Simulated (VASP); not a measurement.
Write the native input for VASP 6.6.1 that does the following.

```
Task                   : single point
Functional             : PBE
Dispersion             : D3(BJ)
Potentials or basis    : VASP PAW PBE potentials, release 64 (S, Pt)
Cutoff                 : 520 eV
k mesh                 : 9 × 9 × 1
Occupations            : gaussian, width 0.05 eV
Spin                   : no spin polarisation
Dipole correction      : yes
Further INCAR settings : ALGO = Normal; EDIFF = 1e-07; NBANDS = 31
```

The structure of PtS2 lies in POSCAR:

```
PtS2
1.0
    3.5414386157      0.0000000000      0.0000000000
   -1.7707193078      3.0669758072      0.0000000000
    0.0000000000      0.0000000000     22.4671575440
S Pt
4 2
Direct
    0.6666666667      0.3333333333      0.2002923597
    0.3333333333      0.6666666667      0.3108349936
    0.8333333333      0.6666666667      0.4648375635
    0.5000000000      1.0000000000      0.5753801975
    0.0000000000      0.0000000000      0.2555636767
    0.1666666667      0.3333333333      0.5201088805
```

This cell differs from its parent crystal: layers slid over each other.

One way to write it, as run:

INCAR

```
SYSTEM = PtS2
ALGO = Normal ; DIPOL = 0.5 0.5 0.388
EDIFF = 1E-7 ; ENCUT = 520
GGA = PE ; IDIPOL = 3
ISIF = 2 ; ISMEAR = 0
IVDW = 12 ; LASPH = .True.
LCHARG = .True. ; LDIPOL = .True.
LELF = .True. ; LREAL = .False.
LVACPOTAV = .True. ; LVHAR = .True.
LWAVE = .False. ; NBANDS = 31
NELM = 100 ; PREC = Accurate
SIGMA = 0.05
```

KPOINTS

```
k-points
0
Gamma
  9 9 1
  0 0 0
```

Potentials or basis: VASP PAW PBE potentials, release 64 (S, Pt).

Command:

```bash
$ cat potpaw_PBE.64/S/POTCAR potpaw_PBE.64/Pt/POTCAR > POTCAR
$ mpirun -np 1 vasp_std > vasp.out
```

Results of the run:

The largest force is 0.074 eV/Å and the band gap on the k mesh is 1.46 eV (least direct gap 1.56 eV). The dispersion energy per atom is -0.315 eV.

Caveat: the cell differs from its parent crystal (layers slid over each other); spin-orbit coupling is left out, which moves the levels of the heavy elements.

Run time: 4.3 min on 1 thread of Intel(R) Xeon(R) Platinum 8488C (Sapphire Rapids), with other jobs on the host, peak memory 0.45 GiB.
